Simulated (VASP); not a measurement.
# Si2W (m.b) (I4/mmm) in VASP: single point with PBE

Aim: the single point of Si2W (m.b) with PBE.

Everything below comes from runs of VASP 6.6.1. Logs are shortened: lines on timing, memory, paths and dates and some standing lists are left out, and cuts for length are marked.

## (1) The cell of the first run

The structure is tetragonal, space group I4/mmm (No. 139). Conventional cell: a = 3.229 Å, b = 3.229 Å, c = 7.868 Å, α = 90.00°, β = 90.00°, γ = 90.00°. W (site symmetry 4/mmm) has 10 Si at 2.63 Å and 4 W at 3.23 Å within 3.5 Å. Within 3.4 Å of Si (site symmetry 4mm) lie 9 Si at 2.60 to 3.23 Å and 5 W at 2.63 Å.

## (2) Single point, PBE

INCAR reads:

```
SYSTEM = Si2W
  PREC = Accurate
  ENCUT = 500
  EDIFF = 1E-6
  ISMEAR = 0
  SIGMA = 0.1
  LREAL = .False.
  LASPH = .True.
  NELM = 120
  ALGO = Normal
  ISIF = 2
  LWAVE = .False.
  LCHARG = .False.
  GGA = PE
  NBANDS = 18
  GGA_COMPAT = .False.
```

KPOINTS reads:

```
Automatic mesh
0
Gamma
  18 18 18
  0 0 0
```

POSCAR reads:

```
Si2W
1.0
   -1.6146705770      1.6146705770      3.9339077913
    1.6146705770     -1.6146705770      3.9339077913
    1.6146705770      1.6146705770     -3.9339077913
W Si
1 2
Direct
    0.0000000000      0.0000000000      0.0000000000
    0.3345607826      0.3345607826      0.0000000000
    0.6654392174      0.6654392174      0.0000000000
```

Potentials or basis: VASP PAW PBE potentials, release 64 (W_sv, Si).

On the command line:

```sh
$ cat potpaw_PBE.64/W_sv/POTCAR potpaw_PBE.64/Si/POTCAR > POTCAR
$ mpirun -np 1 vasp_std > vasp.out
```

OUTCAR:

```text
SYSTEM = Si2W
   PREC = Accurate
   ENCUT = 500
   EDIFF = 1E-6
   ISMEAR = 0
   LREAL = .False.
   LASPH = .True.
   NELM = 120
   ISIF = 2
   GGA = PE

 ion  position               nearest neighbor table
   1  0.000  0.000  0.000-   3 2.63   3 2.63   3 2.63   2 2.63   3 2.63   2 2.63   2 2.63   2 2.63
                             2 2.63   3 2.63
   2  0.335  0.335  0.000-   3 2.60   1 2.63   1 2.63   1 2.63   1 2.63   1 2.63   3 2.64   3 2.64
                             3 2.64   3 2.64
   3  0.665  0.665  0.000-   2 2.60   1 2.63   1 2.63   1 2.63   1 2.63   1 2.63   2 2.64   2 2.64
                             2 2.64   2 2.64

  LATTYP: Found a body centered tetragonal cell.
 ALAT       =     3.2293411540
 C/A-ratio  =     2.4363531778

  Lattice vectors:

 A1 = (  -1.6146705770,   1.6146705770,   3.9339077913)
 A2 = (   1.6146705770,  -1.6146705770,   3.9339077913)
 A3 = (   1.6146705770,   1.6146705770,  -3.9339077913)

Analysis of symmetry for initial positions (statically):
=====================================================================
 Subroutine PRICEL returns:
 Original cell was already a primitive cell.

 Routine SETGRP: Setting up the symmetry group for a
 body centered tetragonal supercell.

 Subroutine GETGRP returns: Found 16 space group operations
 (whereof 16 operations were pure point group operations)
 out of a pool of 16 trial point group operations.

The static configuration has the point symmetry D_4h.

Analysis of symmetry for dynamics (positions and initial velocities):
=====================================================================
 Subroutine PRICEL returns:
 Original cell was already a primitive cell.

 Routine SETGRP: Setting up the symmetry group for a
 body centered tetragonal supercell.

 Subroutine GETGRP returns: Found 16 space group operations
 (whereof 16 operations were pure point group operations)
 out of a pool of 16 trial point group operations.

The dynamic configuration has the point symmetry D_4h.

 Subroutine INISYM returns: Found 16 space group operations
 (whereof 16 operations are pure point group operations),
 and found     1 'primitive' translations

----------------------------------------------------------------------------------------

                                     Primitive cell

  volume of cell :      41.0253

[... 83 lines left out ...]
   ICHARG =      2    charge: 1-file 2-atom 10-const
   ISPIN  =      1    spin polarized calculation?
   LNONCOLLINEAR =      F non collinear calculations
   LSORBIT =      F    spin-orbit coupling
   LASPH  =      T    aspherical Exc in radial PAW
   ENCUT  =  500.0 eV  36.75 Ry    6.06 a.u.   8.29  8.29  8.29*2*pi/ulx,y,z
   NELM   =    120;   NELMIN=  2; NELMDL= -5     # of ELM steps
   EDIFF  = 0.1E-05   stopping-criterion for ELM
   LREAL  =      F    real-space projection
   EDIFFG = 0.1E-04   stopping-criterion for IOM
   NSW    =      0    number of steps for IOM
   IBRION =     -1    ionic relax: 0-MD 1-quasi-New 2-CG
   NFREE  =      0    steps in history (QN), initial steepest desc. (CG)
   ISIF   =      2    stress and relaxation
   ISYM   =      2    0-nonsym 1-usesym 2-fastsym
   POTIM  = 0.5000    time-step for ionic-motion
   TEBEG  =    0.0;   TEEND  =   0.0 temperature during run
   PSTRESS=    0.0 pullay stress
   NELECT =      22.0000    total number of electrons
   NUPDOWN=      -1.0000    fix difference up-down
   EMIN   =  10.00;   EMAX   =-10.00  energy-range for DOS
   EFERMI =   0.00;   METHOD = LEGACY
   ISMEAR =     0;   SIGMA  =   0.10  broadening in eV -4-tet -1-fermi 0-gaus
   EFERMI_NEDOS =   21; number of points for ismear=-14 and -15
   IALGO  =     38    algorithm
   IMIX   =      4    mixing-type and parameters
     AMIX     =   0.40;   BMIX     =  1.00
     AMIX_MAG =   1.60;   BMIX_MAG =  1.00
  volume/ion in A,a.u.               =      13.68        92.28
  Fermi-wavevector in a.u.,A,eV,Ry     =   1.330041  2.513413 24.068832  1.769009
  Thomas-Fermi vector in A             =   2.459158
   LORBIT       =      0    0 simple, 1 ext, 2 COOP (PROOUT), +10 PAW based schemes
   GGA     = PE    functional components
   LHFCALC =     F    Hartree Fock is set to
   AEXX    =    0.0000 exact exchange contribution
   IVDW    =     0    specifies the selected vdW correction
   LEPSILON=     F    determine dielectric tensor
   LRPA    =     F    only Hartree local field effects (RPA)
 non-spin polarized calculation
 Gauss-broadening in eV      SIGMA  =   0.10
  energy-cutoff  :      500.00
  volume of cell :       41.03
 maximum number of plane-waves:      1062
 NGX is ok and might be reduce to    36
   NGX = 17   NGY = 17   NGZ = 17

 number of electron      22.0000000 magnetization

 Free energy of the ion-electron system (eV)
  ---------------------------------------------------
  ext. energy  EPLUGINS =         0.00000000
  ---------------------------------------------------
  free energy    TOTEN  =       -24.81569915 eV

  energy without entropy =      -24.81479229  energy(sigma->0) =      -24.81524572

 E-fermi :  11.7545     XC(G=0): -12.4597

 val. band max:       11.7345812972   @ k =  -0.3889   0.5000   0.3333
 cond. band min:      11.7917684126   @ k =  -0.3889  -0.4444   0.3889
 fundamental gap:      0.0571871154
 Fermi energy:        11.7545470654

 k-point     1 :       0.0000    0.0000    0.0000
  band No.  band energies     occupation
      1     -62.1308      2.00000
      2     -26.3777      2.00000
      3     -26.3641      2.00000
      4     -26.3641      2.00000
      5      -2.2048      2.00000
      6       4.9965      2.00000
[... 481 lines left out ...]
      5      -1.3084      2.00000
      6       5.0901      2.00000
[... 10 lines left out ...]
     17      17.9548      0.00000
     18      19.8843      0.00000

 [... further k-points ...]
[... 5 lines left out ...]
  --------------------------------------------------------------------------------------
  -------------------------------------------------------------------------------------
  Total        0.0078179      0.0078179     -0.0143370      0.0000000      0.0000000      0.0000000
  in kB        0.3053151      0.3053151     -0.5599075      0.0000000      0.0000000      0.0000000
  external PRESSURE =       0.0169076 kB  Pullay stress =       0.0000000 kB

 VOLUME and BASIS-vectors are now :
 -----------------------------------------------------------------------------
  energy-cutoff  :      500.00
  volume of cell :       41.03
      direct lattice vectors                 reciprocal lattice vectors
    -1.614670577  1.614670577  3.933907791     0.000000000  0.309660687  0.127100081
     1.614670577 -1.614670577  3.933907791     0.309660687  0.000000000  0.127100081
     1.614670577  1.614670577 -3.933907791     0.309660687  0.309660687  0.000000000

 POSITION                                       TOTAL-FORCE (eV/Angst)
 -----------------------------------------------------------------------------------
      0.00000      0.00000      0.00000        -0.000000     -0.000000     -0.000000
      0.00000      0.00000      2.63226         0.000000      0.000000     -0.001074
      0.00000      0.00000      5.23555        -0.000000     -0.000000      0.001074
 -----------------------------------------------------------------------------------
    total drift:                               -0.000000     -0.000000      0.000000

  FREE ENERGIE OF THE ION-ELECTRON SYSTEM (eV)
  ---------------------------------------------------
  free  energy   TOTEN  =       -24.8156991529 eV

  energy  without entropy=      -24.8147922927  energy(sigma->0) =      -24.81524572
```

It took 10 min on 1 thread of Intel Xeon 8259CL, shared host; peak memory 0.45 GiB.

Results:

```yaml
Free_energy: -24.8157 eV
Pressure: 0.0 GPa
Band_gap_on_the_k_mesh: zero (band 11 reaches 12.49 eV, above the bottom of band 12 at 11.24 eV)
```

Stress tensor (GPa, compression positive):
```
 0.03  0.00  0.00
 0.00  0.03  0.00
 0.00  0.00 -0.06
```

Levels at points of the mesh, in eV from the Fermi level:
```tsv
k point	band 9	band 10	band 11	band 12	band 13	band 14
(0.00, 0.00, 0.00)	-2.81	-2.81	0.60	2.65	2.98	3.03
(0.50, 0.00, 0.00)	-2.75	-2.71	-0.42	2.65	2.75	3.90
(0.50, 0.50, 0.00)	-4.96	-3.19	-1.76	2.73	2.91	3.06
(0.50, 0.50, 0.50)	-0.85	-0.85	-0.49	-0.49	0.78	4.44
```

Caveat: spin-orbit coupling is left out, which moves the levels of the heavy elements.
